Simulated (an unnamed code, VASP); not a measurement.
## Ti3Si: VASP beside the unnamed code

```xyz
4
Lattice="0.0000 3.1444 3.1444 3.1444 0.0000 3.1444 3.1444 3.1444 0.0000" Properties=species:S:1:pos:R:3 pbc="T T T"
Ti   -0.0432   -0.0014    0.0570
Ti    1.5493    1.5470    1.5651
Ti    4.7381    4.7254    4.7403
Si    3.1641    3.2118    3.1346
```

Change from the starting cell: atoms moved at random, drawn with an rms of 0.05 Å.

Alike in both runs: task single point; functional PBEsol; k mesh 7 × 7 × 7; occupations fermi-dirac, width 0.05 eV; no spin polarisation.

```csv
,VASP,unnamed code
version,VASP 6.6.1,unnamed code
potentials or method,"VASP PAW PBE potentials, release 64 (Ti_sv, Si), cutoff 520 eV","all-electron LAPW, scalar-relativistic"
```

|  | VASP | unnamed code | unnamed code less VASP |
| --- | --- | --- | --- |
| gap on the k mesh at the Fermi level (eV) | none | none | - |
| pressure (GPa) | -4.7 | -4.7 | +0.04 |
| traceless stress, the component that is largest in VASP (GPa) | -0.35 | -0.35 | -0.001 |
| rms of the force components (eV/Å) | 0.214 | 0.213 | -0.0010 |

VASP's potentials were made for PBE, not for PBEsol. Atom by atom the forces differ by 0.001 eV/Å (rms over components). A gap of «none» marks a metal or a gap that the smearing closes. The unnamed code ran all-electron here, and VASP with PAW potentials.

How long it took:

- unnamed code: 104 s of wall time on 2 threads of an Arm Neoverse V2, started by `dft run input.yaml --threads 2 --pin off --max-ram 8192MiB --backend cpu --events-out ev --progress --plain --runs-dir out`.

Each time is that of a single run on a host shared with other jobs, which can slow it. A time includes anything else that the run computed. The unnamed code was a development build. These times show the scale of the cost.
